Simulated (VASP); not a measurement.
# Cr in VASP: single point with PBE

Aim: the single point of Cr with PBE.

Program: VASP 6.6.1. These are calculated values, not measurements. Logs are shortened: lines on timing, memory, paths and dates and some standing lists are left out, and cuts for length are marked.

## Step 1: The cell of the first run

The cell holds a slab with vacuum, 3 atoms: a = 2.466 Å, b = 2.466 Å, c = 19.027 Å, α = 90.00°, β = 90.00°, γ = 109.47°.

## Step 2: Single point, PBE

The input, INCAR:

```
SYSTEM = Cr
PREC = Accurate
ENCUT = 400
EDIFF = 1E-6
ISMEAR = 0
SIGMA = 0.1
LREAL = .FALSE.
LASPH = .TRUE.
NELM = 120
ALGO = Normal
ISIF = 2
LWAVE = .FALSE.
LCHARG = .FALSE.
LDIPOL = .TRUE.
IDIPOL = 3
DIPOL = 0.5 0.5 0.500
GGA = PE
NBANDS = 25
GGA_COMPAT = .FALSE.
NELMDL = -8
```

The input, KPOINTS:

```
Automatic mesh
0
G
  15 15 1
  0 0 0
```

The input, POSCAR:

```
Cr
1.0
    2.4662931327      0.0000000000      0.0000000000
   -0.8220977109      2.3252434647      0.0000000000
    0.0000000000      0.0000000000     19.0274398209
Cr
3
Direct
    0.5000000000      0.5000000000      0.3941675848
    0.0000000000      0.0000000000      0.5000000000
    0.5000000000      0.5000000000      0.6058324152
```

Potentials or basis: VASP PAW PBE potentials, release 64 (Cr_pv).

Started as:

```
> cat potpaw_PBE.64/Cr_pv/POTCAR > POTCAR
> mpirun -np 1 vasp_std > vasp.out
```

OUTCAR:

```text
SYSTEM = Cr
   PREC = Accurate
   ENCUT = 400
   EDIFF = 1E-6
   ISMEAR = 0
   LREAL = .FALSE.
   LASPH = .TRUE.
   NELM = 120
   ISIF = 2
   GGA = PE
   NELMDL = -8

 ion  position               nearest neighbor table
   1  0.500  0.500  0.394-   2 2.47   2 2.47   2 2.85   2 2.85
   2  0.000  0.000  0.500-   1 2.47   3 2.47   1 2.47   3 2.47   1 2.85   3 2.85   1 2.85   3 2.85

   3  0.500  0.500  0.606-   2 2.47   2 2.47   2 2.85   2 2.85

  LATTYP: Found a base centered orthorhombic cell.
 ALAT       =     2.8478300081
 B/A-ratio  =     1.4142135624
 C/A-ratio  =     6.6813818826

  Lattice vectors:

 A1 = (   2.4662931327,   0.0000000000,   0.0000000000)
 A2 = (  -0.8220977109,   2.3252434647,   0.0000000000)
 A3 = (   0.0000000000,   0.0000000000,  19.0274398209)

Analysis of symmetry for initial positions (statically):
=====================================================================
 Subroutine PRICEL returns:
 Original cell was already a primitive cell.

 Routine SETGRP: Setting up the symmetry group for a
 base centered orthorhombic supercell.

 Subroutine GETGRP returns: Found  8 space group operations
 (whereof  8 operations were pure point group operations)
 out of a pool of  8 trial point group operations.

The static configuration has the point symmetry D_2h.

Analysis of symmetry for dynamics (positions and initial velocities):
=====================================================================
 Subroutine PRICEL returns:
 Original cell was already a primitive cell.

 Routine SETGRP: Setting up the symmetry group for a
 base centered orthorhombic supercell.

 Subroutine GETGRP returns: Found  8 space group operations
 (whereof  8 operations were pure point group operations)
 out of a pool of  8 trial point group operations.

The dynamic configuration has the point symmetry D_2h.

 Subroutine INISYM returns: Found  8 space group operations
 (whereof  8 operations are pure point group operations),
 and found     1 'primitive' translations

----------------------------------------------------------------------------------------

                                     Primitive cell

  volume of cell :     109.1173

  direct lattice vectors                    reciprocal lattice vectors
     2.466293133  0.000000000  0.000000000     0.405466806  0.143354164  0.000000000
[... 89 lines left out ...]
   LREAL  =      F    real-space projection
   EDIFFG = 0.1E-04   stopping-criterion for IOM
   NSW    =      0    number of steps for IOM
   IBRION =     -1    ionic relax: 0-MD 1-quasi-New 2-CG
   NFREE  =      0    steps in history (QN), initial steepest desc. (CG)
   ISIF   =      2    stress and relaxation
   ISYM   =      2    0-nonsym 1-usesym 2-fastsym
   POTIM  = 0.5000    time-step for ionic-motion
   TEBEG  =    0.0;   TEEND  =   0.0 temperature during run
   PSTRESS=    0.0 pullay stress
   NELECT =      36.0000    total number of electrons
   NUPDOWN=      -1.0000    fix difference up-down
   EMIN   =  10.00;   EMAX   =-10.00  energy-range for DOS
   EFERMI =   0.00;   METHOD = LEGACY
   ISMEAR =     0;   SIGMA  =   0.10  broadening in eV -4-tet -1-fermi 0-gaus
   EFERMI_NEDOS =   21; number of points for ismear=-14 and -15
   IALGO  =     38    algorithm
   IMIX   =      4    mixing-type and parameters
     AMIX     =   0.40;   BMIX     =  1.00
     AMIX_MAG =   1.60;   BMIX_MAG =  1.00
  volume/ion in A,a.u.               =      36.37       245.45
  Fermi-wavevector in a.u.,A,eV,Ry     =   1.131213  2.137683 17.410607  1.279644
  Thomas-Fermi vector in A             =   2.267912
   LORBIT       =      0    0 simple, 1 ext, 2 COOP (PROOUT), +10 PAW based schemes
   GGA     = PE    functional components
   LHFCALC =     F    Hartree Fock is set to
   AEXX    =    0.0000 exact exchange contribution
   IVDW    =     0    specifies the selected vdW correction
   LEPSILON=     F    determine dielectric tensor
   LRPA    =     F    only Hartree local field effects (RPA)
 non-spin polarized calculation
 Gauss-broadening in eV      SIGMA  =   0.10
  energy-cutoff  :      400.00
  volume of cell :      109.12
 maximum number of plane-waves:      2028
   NGX =  9   NGY =  9   NGZ = 63

 number of electron      35.9999938 magnetization

 dipolmoment           0.000000      0.000000     -0.000000 electrons x Angstroem

 Free energy of the ion-electron system (eV)
  ---------------------------------------------------
  ext. energy  EPLUGINS =         0.00000000
  ---------------------------------------------------
  free energy    TOTEN  =       -26.15044012 eV

  energy without entropy =      -26.12773722  energy(sigma->0) =      -26.13908867

 E-fermi :   0.2810     XC(G=0):  -5.4893

 val. band max:        0.2747600183   @ k =  -0.4000   0.3333   0.0000
 cond. band min:       0.2943630488   @ k =   0.4000   0.3333   0.0000
 fundamental gap:      0.0196030304
 Fermi energy:         0.2810212640

 k-point     1 :       0.0000    0.0000    0.0000
  band No.  band energies     occupation
      1     -43.1552      2.00000
      2     -42.7822      2.00000
      3     -42.6678      2.00000
      4     -42.4994      2.00000
      5     -42.4947      2.00000
      6     -42.3008      2.00000
[... 661 lines left out ...]
     24       1.7669      0.00000
     25       2.0898      0.00000

 [... further k-points ...]

------------------------ aborting loop because EDIFF is reached ----------------------------------------

 vacuum level on the upper side and lower side of the slab       (xc-potential included)        -0.164        -0.164

  FORCE on cell =-STRESS in cart. coord.  units (eV):
  Direction    XX          YY          ZZ          XY          YZ          ZX
  --------------------------------------------------------------------------------------
  -------------------------------------------------------------------------------------
  Total       -3.5183528     -3.4469984     -2.1291663      0.1009103      0.0000000      0.0000000
  in kB      -51.6602473    -50.6125459    -31.2627138      1.4816735      0.0000000      0.0000000
  external PRESSURE =     -44.5118357 kB  Pullay stress =       0.0000000 kB

 VOLUME and BASIS-vectors are now :
 -----------------------------------------------------------------------------
  energy-cutoff  :      400.00
  volume of cell :      109.12
      direct lattice vectors                 reciprocal lattice vectors
     2.466293133  0.000000000  0.000000000     0.405466806  0.143354164  0.000000000
    -0.822097711  2.325243465  0.000000000     0.000000000  0.430062492  0.000000000
     0.000000000  0.000000000 19.027439821     0.000000000  0.000000000  0.052555678

 POSITION                                       TOTAL-FORCE (eV/Angst)
 -----------------------------------------------------------------------------------
      0.82210      1.16262      7.50000         0.000000      0.000000      0.439790
      0.00000      0.00000      9.51372         0.000000      0.000000      0.000000
      0.82210      1.16262     11.52744        -0.000000      0.000000     -0.439790
 -----------------------------------------------------------------------------------
    total drift:                                0.000000      0.000000      0.000000

  FREE ENERGIE OF THE ION-ELECTRON SYSTEM (eV)
  ---------------------------------------------------
  free  energy   TOTEN  =       -26.1504401180 eV

  energy  without entropy=      -26.1277372199  energy(sigma->0) =      -26.13908867

 vacuum level on the upper side and lower side of the slab         5.023         5.023
```

stdout:

```text
POSCAR found type information on POSCAR Cr
 POSCAR found :  1 types and       3 ions
 scaLAPACK will be used
 LDA part: xc-table for (Slater+PW92), standard interpolation
 POSCAR, INCAR and KPOINTS ok, starting setup
 FFT: planning ... GRIDC
 FFT: planning ... GRID_SOFT
 FFT: planning ... GRID
 WAVECAR not read
 entering main loop
```

It took 3.7 min on 1 thread of Intel Xeon 8481C, shared host; peak memory 0.23 GiB.

What came out:

| Item | Value |
| --- | --- |
| Free energy | -26.1504 eV |
| Largest force | 0.440 eV/Å |
| Band gap on the k mesh | zero (bands 18 and 19 overlap by 1.43 eV) |

Forces on the atoms (eV/Å):
```
Cr   0.000  0.000  0.440
Cr   0.000  0.000  0.000
Cr   0.000  0.000 -0.440
```

Caveat: the run has no spin polarisation.
